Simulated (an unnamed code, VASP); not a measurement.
**TaN in VASP and in the unnamed code**

The input POSCAR:

```
TaN
1.0
    0.0000000000      2.0700500000      2.2879500000
    2.0700500000      0.0000000000      2.2879500000
    2.0700500000      2.0700500000      0.0000000000
Ta N
1 1
Direct
    0.5000000000      0.5000000000      0.5000000000
    0.0000000000      0.0000000000      0.0000000000
```

INCAR.step1

```
  PREC = Accurate
  ENCUT = 520
  ISMEAR = 0
  SIGMA = 0.15
  LREAL = False
  LASPH = True
  NELM = 100
  NBANDS = 15
  GGA = PE
  ALGO = Normal
  EDIFF = 1E-4
  LWAVE = True
  LCHARG = False
```

The input INCAR.step2:

```
  PREC = Accurate
  ENCUT = 520
  EDIFF = 1E-6
  ISMEAR = 0
  SIGMA = 0.15
  LREAL = False
  LASPH = True
  NELM = 100
  ALGO = Normal
  ISIF = 2
  LWAVE = False
  LCHARG = False
  METAGGA = R2SCAN
  LMIXTAU = True
  NBANDS = 15
  ISTART = 1
```

KPOINTS

```
Automatic mesh
0
Gamma
  18 18 18
```

Input for the unnamed code:

```yaml
crystal:
  lattice:
    - [0.0, 2.07005, 2.28795]
    - [2.07005, 0.0, 2.28795]
    - [2.07005, 2.07005, 0.0]
  atoms:
    - { symbol: Ta, position: [0.5, 0.5, 0.5] }
    - { symbol: "N", position: [0.0, 0.0, 0.0] }
basis:
  ecutwfc: 500
kpoints:
  mp_grid: { grid: [18, 18, 18] }
hamiltonian:
  xc: r2scan
scf:
  occupations: { method: gaussian, width: 0.15 }
output:
  forces: true
  stress: true
  eigenvalues: true
```

Change from the starting cell: strain -0.050 along x and y, +0.050 along z, atoms carried along.

Alike in both runs: task single point; functional r2SCAN; k mesh 18 × 18 × 18; occupations gaussian, width 0.15 eV; no spin polarisation.

|  | VASP | unnamed code |
| --- | --- | --- |
| version | VASP 6.6.1 | unnamed code |
| potentials or method | VASP PAW PBE potentials, release 64 (Ta_pv, N) | scalar-relativistic, plane waves, PAW |
| plane-wave cutoff (eV) | 520 | 500 |
| valence electrons in the cell | 16 | 18 |

```tsv
	VASP	unnamed code	unnamed code less VASP
gap on the k mesh at the Fermi level (eV)	none	none	-
pressure (GPa)	46.3	43.6	-2.72
traceless stress, the component that is largest in VASP (GPa)	-43.98	-43.64	+0.341
```

VASP's potentials were made for PBE, not for r2SCAN. A gap of «none» marks a metal or a gap that the smearing closes. Both programs put the cell under a high pressure, so it lies far from rest at this level. VASP's potentials hold 16 valence electrons a cell and the unnamed code's 18, so a difference there can come from the potentials and not from the codes.

Neither program's run includes spin-orbit coupling.
